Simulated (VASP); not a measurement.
# Al2O3 (R-3c) in VASP: single point with PBE

Aim: the single point of Al2O3 with PBE.

Program: VASP 6.6.1. These are calculated values, not measurements. Logs are shortened: lines on timing, memory, paths and dates and some standing lists are left out, and cuts for length are marked.

## Step 1: The cell of the first run

It takes space group R-3c (No. 167, trigonal). The conventional cell has a = 4.808 Å, b = 4.808 Å, c = 13.122 Å, α = 90.00°, β = 90.00°, γ = 120.00°. Al (site symmetry 3) has 6 O at 1.87 to 1.99 Å within 2.5 Å. Within 2.9 Å of O (site symmetry 2) lie 4 Al at 1.87 to 1.99 Å and 12 O at 2.55 to 2.90 Å.

## Step 2: Single point, PBE

INCAR

```
SYSTEM = Al2O3
ALGO = Normal ; EDIFF = 1E-6
ENCUT = 600 ; GGA = PE
GGA_COMPAT = .False. ; ISIF = 2
ISMEAR = 0 ; LASPH = .True.
LCHARG = .True. ; LELF = .True.
LREAL = .False. ; LVHAR = .True.
LWAVE = .False. ; NBANDS = 35
NELM = 120 ; PREC = Accurate
SIGMA = 0.02
```

KPOINTS

```
k-points
0
Gamma
  6 6 6
  0 0 0
```

POSCAR

```
Al2O3
1.0
    2.4040090765      1.3879552706      4.3738397697
   -2.4040090765      1.3879552706      4.3738397697
    0.0000000000     -2.7759105917      4.3738397537
Al O
4 6
Direct
    0.3521261008      0.3521261008      0.3521261008
    0.1478738992      0.1478738992      0.1478738992
    0.6478738992      0.6478738992      0.6478738992
    0.8521261008      0.8521261008      0.8521261008
    0.5561560011      0.9438439989      0.2500000000
    0.2500000000      0.5561560011      0.9438439989
    0.9438439989      0.2500000000      0.5561560011
    0.4438439989      0.0561560011      0.7500000000
    0.7500000000      0.4438439989      0.0561560011
    0.0561560011      0.7500000000      0.4438439989
```

Potentials or basis: VASP PAW PBE potentials, release 64 (Al, O).

Started as:

```sh
$ cat potpaw_PBE.64/Al/POTCAR potpaw_PBE.64/O/POTCAR > POTCAR
$ mpirun -np 1 vasp_std > vasp.out
```

OUTCAR:

```text
SYSTEM = Al2O3
   EDIFF = 1E-6
   ENCUT = 600
   GGA = PE
   ISIF = 2
   ISMEAR = 0
   LASPH = .True.
   LREAL = .False.
   NELM = 120
   PREC = Accurate

 ion  position               nearest neighbor table
   1  0.352  0.352  0.352-   9 1.87   8 1.87  10 1.87   7 1.99   6 1.99   5 1.99   2 2.68   3 2.82
                             3 2.82   3 2.82   2 3.25   2 3.25   2 3.25
   2  0.148  0.148  0.148-  10 1.87   8 1.87   9 1.87   6 1.99   7 1.99   5 1.99   1 2.68   4 2.82
                             4 2.82   4 2.82   1 3.25   1 3.25   1 3.25
   3  0.648  0.648  0.648-   6 1.87   5 1.87   7 1.87  10 1.99   9 1.99   8 1.99   4 2.68   1 2.82
                             1 2.82   1 2.82   4 3.25   4 3.25   4 3.25
   4  0.852  0.852  0.852-   7 1.87   5 1.87   6 1.87   9 1.99  10 1.99   8 1.99   3 2.68   2 2.82
                             2 2.82   2 2.82   3 3.25   3 3.25   3 3.25
   5  0.556  0.944  0.250-   3 1.87   4 1.87   1 1.99   2 1.99
   6  0.250  0.556  0.944-   3 1.87   4 1.87   2 1.99   1 1.99
   7  0.944  0.250  0.556-   4 1.87   3 1.87   1 1.99   2 1.99
   8  0.444  0.056  0.750-   1 1.87   2 1.87   3 1.99   4 1.99
   9  0.750  0.444  0.056-   1 1.87   2 1.87   4 1.99   3 1.99
  10  0.056  0.750  0.444-   2 1.87   1 1.87   3 1.99   4 1.99

  LATTYP: Found a trigonal (rhomboedric) cell.
 ALAT       =     5.1803623236
 COS(alpha) =     0.5692930006

  Lattice vectors:

 A1 = (   2.4040090765,   1.3879552706,   4.3738397697)
 A2 = (  -2.4040090765,   1.3879552706,   4.3738397697)
 A3 = (   0.0000000000,  -2.7759105917,   4.3738397537)

Analysis of symmetry for initial positions (statically):
=====================================================================
 Subroutine PRICEL returns:
 Original cell was already a primitive cell.

 Routine SETGRP: Setting up the symmetry group for a
 trigonal (rhombohedral) supercell.

 Subroutine GETGRP returns: Found 12 space group operations
 (whereof  6 operations were pure point group operations)
 out of a pool of 12 trial point group operations.

The static configuration has the point symmetry S_6 .
 The point group associated with its full space group is D_3d.

Analysis of symmetry for dynamics (positions and initial velocities):
=====================================================================
 Subroutine PRICEL returns:
 Original cell was already a primitive cell.

 Routine SETGRP: Setting up the symmetry group for a
 trigonal (rhombohedral) supercell.

 Subroutine GETGRP returns: Found 12 space group operations
 (whereof  6 operations were pure point group operations)
 out of a pool of 12 trial point group operations.

The dynamic configuration has the point symmetry S_6 .
 The point group associated with its full space group is D_3d.

 Subroutine INISYM returns: Found 12 space group operations
 (whereof  6 operations are pure point group operations),
 and found     1 'primitive' translations

----------------------------------------------------------------------------------------

                                     Primitive cell

  volume of cell :      87.5640

  direct lattice vectors                    reciprocal lattice vectors
     2.404009076  1.387955271  4.373839770     0.207985904  0.120080717  0.076210687
    -2.404009076  1.387955271  4.373839770    -0.207985904  0.120080717  0.076210687
     0.000000000 -2.775910592  4.373839754     0.000000000 -0.240161435  0.076210686

  length of vectors
     5.180362324  5.180362324  5.180362324     0.251963457  0.251963457  0.251963457

  position of ions in fractional coordinates (direct lattice)
     0.352126101  0.352126101  0.352126101
     0.147873899  0.147873899  0.147873899
     0.647873899  0.647873899  0.647873899
     0.852126101  0.852126101  0.852126101
     0.556156001  0.943843999  0.250000000
     0.250000000  0.556156001  0.943843999
     0.943843999  0.250000000  0.556156001
     0.443843999  0.056156001  0.750000000
     0.750000000  0.443843999  0.056156001
     0.056156001  0.750000000  0.443843999

  ion indices of the primitive-cell ions
   primitive index   ion index
                 1           1
                 2           2
                 3           3
                 4           4
                 5           5
                 6           6
                 7           7
                 8           8
                 9           9
                10          10

----------------------------------------------------------------------------------------

 KPOINTS: k-points

Automatic generation of k-mesh.
 Grid dimensions read from file:
 generate k-points for:    6    6    6

 Generating k-lattice:

  Cartesian coordinates                     Fractional coordinates (reciprocal lattice)
     0.034664317  0.020013453  0.012701781     0.166666667  0.000000000  0.000000000
    -0.034664317  0.020013453  0.012701781     0.000000000  0.166666667  0.000000000
     0.000000000 -0.040026906  0.012701781     0.000000000  0.000000000  0.166666667

  Length of vectors
     0.041993909  0.041993909  0.041993909

  Shift w.r.t. Gamma in fractional coordinates (k-lattice)
     0.000000000  0.000000000  0.000000000

 Subroutine IBZKPT returns following result:
 ===========================================

 Found     32 irreducible k-points:

 Following reciprocal coordinates:
            Coordinates               Weight
  0.000000  0.000000  0.000000      1.000000
  0.166667 -0.000000 -0.000000      6.000000
  0.333333 -0.000000 -0.000000      6.000000
  0.500000 -0.000000  0.000000      3.000000
  0.166667  0.166667 -0.000000      6.000000
  0.333333  0.166667  0.000000     12.000000
[... 16 lines left out ...]
  0.500000  0.500000  0.166667      6.000000
 -0.333333  0.500000  0.166667     12.000000
 [... further k-points ...]
   k-points           NKPTS =     32   k-points in BZ     NKDIM =     32   number of bands    NBANDS=     35
   number of dos      NEDOS =    301   number of ions     NIONS =     10
   total plane-waves  NPLWV =  74088
   dimension x,y,z NGX =    42 NGY =   42 NGZ =   42
   dimension x,y,z NGXF=    84 NGYF=   84 NGZF=   84
   ions per type =               4   6
   NGX,Y,Z   is equivalent  to a cutoff of  13.48, 13.48, 13.48 a.u.
   NGXF,Y,Z  is equivalent  to a cutoff of  26.96, 26.96, 26.96 a.u.
 SYSTEM =  Al2O3
   PREC   = accura    normal or accurate (medium, high low for compatibility)
   ISTART =      0    job   : 0-new  1-cont  2-samecut
   ICHARG =      2    charge: 1-file 2-atom 10-const
   ISPIN  =      1    spin polarized calculation?
   LNONCOLLINEAR =      F non collinear calculations
   LSORBIT =      F    spin-orbit coupling
   LASPH  =      T    aspherical Exc in radial PAW
   ENCUT  =  600.0 eV  44.10 Ry    6.64 a.u.  10.35 10.35 10.35*2*pi/ulx,y,z
   NELM   =    120;   NELMIN=  2; NELMDL= -5     # of ELM steps
   EDIFF  = 0.1E-05   stopping-criterion for ELM
   LREAL  =      F    real-space projection
   EDIFFG = 0.1E-04   stopping-criterion for IOM
   NSW    =      0    number of steps for IOM
   IBRION =     -1    ionic relax: 0-MD 1-quasi-New 2-CG
   NFREE  =      0    steps in history (QN), initial steepest desc. (CG)
   ISIF   =      2    stress and relaxation
   ISYM   =      2    0-nonsym 1-usesym 2-fastsym
   POTIM  = 0.5000    time-step for ionic-motion
   TEBEG  =    0.0;   TEEND  =   0.0 temperature during run
   PSTRESS=    0.0 pullay stress
   NELECT =      48.0000    total number of electrons
   NUPDOWN=      -1.0000    fix difference up-down
   EMIN   =  10.00;   EMAX   =-10.00  energy-range for DOS
   EFERMI =   0.00;   METHOD = LEGACY
   ISMEAR =     0;   SIGMA  =   0.02  broadening in eV -4-tet -1-fermi 0-gaus
   EFERMI_NEDOS =   21; number of points for ismear=-14 and -15
   IALGO  =     38    algorithm
   IMIX   =      4    mixing-type and parameters
     AMIX     =   0.40;   BMIX     =  1.00
     AMIX_MAG =   1.60;   BMIX_MAG =  1.00
  volume/ion in A,a.u.               =       8.76        59.09
  Fermi-wavevector in a.u.,A,eV,Ry     =   1.339821  2.531894 24.424083  1.795119
  Thomas-Fermi vector in A             =   2.468182
   LORBIT       =      0    0 simple, 1 ext, 2 COOP (PROOUT), +10 PAW based schemes
   GGA     = PE    functional components
   LHFCALC =     F    Hartree Fock is set to
   AEXX    =    0.0000 exact exchange contribution
   IVDW    =     0    specifies the selected vdW correction
   LEPSILON=     F    determine dielectric tensor
   LRPA    =     F    only Hartree local field effects (RPA)
 non-spin polarized calculation
 Gauss-broadening in eV      SIGMA  =   0.02
  energy-cutoff  :      600.00
  volume of cell :       87.56
 maximum number of plane-waves:      2964
 NGX is ok and might be reduce to    42

 number of electron      47.9999999 magnetization

 Free energy of the ion-electron system (eV)
  ---------------------------------------------------
  ext. energy  EPLUGINS =         0.00000000
  ---------------------------------------------------
  free energy    TOTEN  =       -74.83227893 eV

  energy without entropy =      -74.83227893  energy(sigma->0) =      -74.83227893

 E-fermi :   5.9480     XC(G=0): -11.5399

 val. band max:        5.8013141046   @ k =   0.0000   0.0000   0.0000
 cond. band min:      11.6559769469   @ k =   0.0000   0.0000   0.0000
 fundamental gap:      5.8546628423
 Fermi energy:         5.9480389906

 k-point     1 :       0.0000    0.0000    0.0000
  band No.  band energies     occupation
      1     -13.2139      2.00000
      2     -10.9922      2.00000
      3     -10.7289      2.00000
      4     -10.7289      2.00000
      5     -10.4224      2.00000
      6     -10.4224      2.00000
[... 27 lines left out ...]
     34      18.9523      0.00000
     35      20.1814      0.00000

 k-point     2 :       0.1667   -0.0000   -0.0000
  band No.  band energies     occupation
      1     -13.0763      2.00000
      2     -11.0620      2.00000
      3     -10.8043      2.00000
      4     -10.7545      2.00000
      5     -10.4874      2.00000
      6     -10.4325      2.00000
[... 27 lines left out ...]
     34      18.5212      0.00000
     35      19.9890      0.00000

 k-point     3 :       0.3333   -0.0000   -0.0000
  band No.  band energies     occupation
      1     -12.6855      2.00000
      2     -11.4969      2.00000
      3     -10.7796      2.00000
      4     -10.7518      2.00000
      5     -10.6248      2.00000
      6     -10.4942      2.00000
[... 27 lines left out ...]
     34      19.0739      0.00000
     35      19.2507      0.00000

 k-point     4 :       0.5000   -0.0000    0.0000
  band No.  band energies     occupation
      1     -12.1136      2.00000
      2     -12.1136      2.00000
      3     -10.7394      2.00000
      4     -10.7394      2.00000
      5     -10.6170      2.00000
      6     -10.6170      2.00000
[... 27 lines left out ...]
     34      18.4378      0.00000
     35      18.8266      0.00000

 k-point     5 :       0.1667    0.1667   -0.0000
  band No.  band energies     occupation
      1     -13.0387      2.00000
      2     -11.0693      2.00000
      3     -10.8372      2.00000
      4     -10.7511      2.00000
      5     -10.5485      2.00000
      6     -10.4084      2.00000
[... 638 lines left out ...]
 k-point    22 :      -0.1667    0.3333    0.1667
  band No.  band energies     occupation
      1     -12.3754      2.00000
      2     -11.4822      2.00000
      3     -11.0897      2.00000
      4     -10.9480      2.00000
      5     -10.6288      2.00000
      6     -10.4730      2.00000
[... 27 lines left out ...]
     34      18.9770      0.00000
     35      19.0310      0.00000

 k-point    23 :       0.5000    0.5000    0.1667
  band No.  band energies     occupation
      1     -12.2325      2.00000
      2     -11.5638      2.00000
      3     -11.2252      2.00000
      4     -11.0058      2.00000
      5     -10.6488      2.00000
      6     -10.3796      2.00000
[... 27 lines left out ...]
     34      19.0040      0.00000
     35      19.2510      0.00000

 k-point    24 :      -0.3333    0.5000    0.1667
  band No.  band energies     occupation
      1     -11.9657      2.00000
      2     -11.6090      2.00000
      3     -11.3674      2.00000
      4     -11.1588      2.00000
      5     -10.6015      2.00000
      6     -10.4040      2.00000
[... 27 lines left out ...]
     34      19.0100      0.00000
     35      19.1144      0.00000

 [... further k-points ...]

------------------------ aborting loop because EDIFF is reached ----------------------------------------

  FORCE on cell =-STRESS in cart. coord.  units (eV):
  Direction    XX          YY          ZZ          XY          YZ          ZX
  --------------------------------------------------------------------------------------
  -------------------------------------------------------------------------------------
  Total       -0.1986538     -0.1986538     -0.2080693      0.0000000      0.0000000      0.0000000
  in kB       -3.6348112     -3.6348112     -3.8070881      0.0000000      0.0000000      0.0000000
  external PRESSURE =      -3.6922368 kB  Pullay stress =       0.0000000 kB

 VOLUME and BASIS-vectors are now :
 -----------------------------------------------------------------------------
  energy-cutoff  :      600.00
  volume of cell :       87.56
      direct lattice vectors                 reciprocal lattice vectors
     2.404009076  1.387955271  4.373839770     0.207985904  0.120080717  0.076210687
    -2.404009076  1.387955271  4.373839770    -0.207985904  0.120080717  0.076210687
     0.000000000 -2.775910592  4.373839754     0.000000000 -0.240161435  0.076210686

 POSITION                                       TOTAL-FORCE (eV/Angst)
 -----------------------------------------------------------------------------------
      0.00000     -0.00000      4.62043        -0.000000     -0.000000      0.007577
      0.00000     -0.00000      1.94033        -0.000000      0.000000     -0.007577
      0.00000     -0.00000      8.50109        -0.000000      0.000000     -0.007577
      0.00000     -0.00000     11.18119        -0.000000     -0.000000      0.007577
     -0.93201      1.38796      7.65422         0.000964      0.000000      0.000000
     -0.73600     -1.50112      7.65422        -0.000482      0.000835      0.000000
      1.66801      0.11316      7.65422        -0.000482     -0.000835     -0.000000
      0.93201     -1.38796      5.46730        -0.000964      0.000000     -0.000000
      0.73600      1.50112      5.46730         0.000482     -0.000835     -0.000000
     -1.66801     -0.11316      5.46730         0.000482      0.000835      0.000000
 -----------------------------------------------------------------------------------
    total drift:                                0.000000     -0.000000      0.000000

  FREE ENERGIE OF THE ION-ELECTRON SYSTEM (eV)
  ---------------------------------------------------
  free  energy   TOTEN  =       -74.8322789315 eV

  energy  without entropy=      -74.8322789315  energy(sigma->0) =      -74.83227893
```

Run time: 3 min. Hardware: 1 thread of Intel Xeon 8481C, shared host; peak memory 0.29 GiB.

Results:

```
Free energy            : -74.8323 eV
Pressure               : -0.4 GPa
Largest force          : 0.008 eV/Å
Band gap on the k mesh : 5.85 eV
```

Forces on the atoms (eV/Å):
```
Al   0.000  0.000  0.008
Al   0.000  0.000 -0.008
Al   0.000  0.000 -0.008
Al   0.000  0.000  0.008
O    0.001  0.000  0.000
O    0.000  0.001  0.000
O    0.000 -0.001  0.000
O   -0.001  0.000  0.000
O    0.000 -0.001  0.000
O    0.000  0.001  0.000
```

Levels at points of the mesh, in eV from the valence-band top:
```tsv
k point	band 20	band 21	band 22	band 23	band 24	band 25	band 26	band 27	band 28	band 29
(0.00, 0.00, 0.00)	-0.46	-0.46	-0.03	-0.03	0.00	5.85	8.91	10.37	11.27	11.27
(0.50, 0.00, 0.00)	-1.28	-0.86	-0.86	-0.25	-0.25	9.14	9.14	9.35	9.35	11.60
(0.50, 0.50, 0.00)	-1.25	-0.97	-0.87	-0.70	-0.23	9.36	9.49	9.62	10.14	10.91
(0.50, 0.50, 0.50)	-1.92	-0.35	-0.35	-0.35	-0.35	8.36	8.36	10.85	10.85	12.09
```
